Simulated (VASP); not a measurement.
Input of a VASP 6.6.1 run:

INCAR

```
ALGO     = Normal         # electronic algorithm
EDIFF    = 1E-7           # SCF threshold, eV
EDIFFG   = -0.03          # ionic threshold
ENCUT    = 600            # plane-wave cutoff, eV
GGA      = PE             # functional
IBRION   = 2              # ionic algorithm
ISIF     = 3              # what is computed and relaxed
ISMEAR   = 1              # smearing method
LASPH    = T              # aspherical terms in the spheres
LCHARG   = F              # write CHGCAR
LREAL    = F              # projectors in reciprocal space
LWAVE    = F              # write WAVECAR
NELM     = 60             # most SCF steps
NSW      = 80             # ionic steps
PREC     = Accurate       # precision mode
SIGMA    = 0.02           # smearing width, eV
```

The input KPOINTS:

```
k-points
0
Gamma
  15 15 8
```

The input POSCAR:

```
Br
1.0
    3.3300000000      0.0000000000      0.0000000000
   -1.6650000000      2.8838645946      0.0000000000
    0.0000000000      0.0000000000      5.4378900000
Br
2
Direct
    0.3333333333      0.6666666667      0.2500000000
    0.6666666667      0.3333333333      0.7500000000
```

Potentials or basis: VASP PAW PBE potentials, release 64 (Br).

Command:

```sh
$ cat potpaw_PBE.64/Br/POTCAR > POTCAR
$ mpirun -np 1 vasp_std > vasp.out
```

(1) Estimate the relaxed volume.

(2) What does it give for the space group after relaxing (to 0.1 Å)?

Answers

(1) 28.70 Å³/atom.

(2) P6_3/mmc (No. 194).

Caveat: a cell axis changed by over 15 % at a fixed basis, so the end point is rough.

Timing: the PBE cell relaxation behind this (2 atoms in its input) took 8.7 min (wall time) on one MPI rank of AMD EPYC 9R45 (Zen 5). The host was shared, so the time is rough.
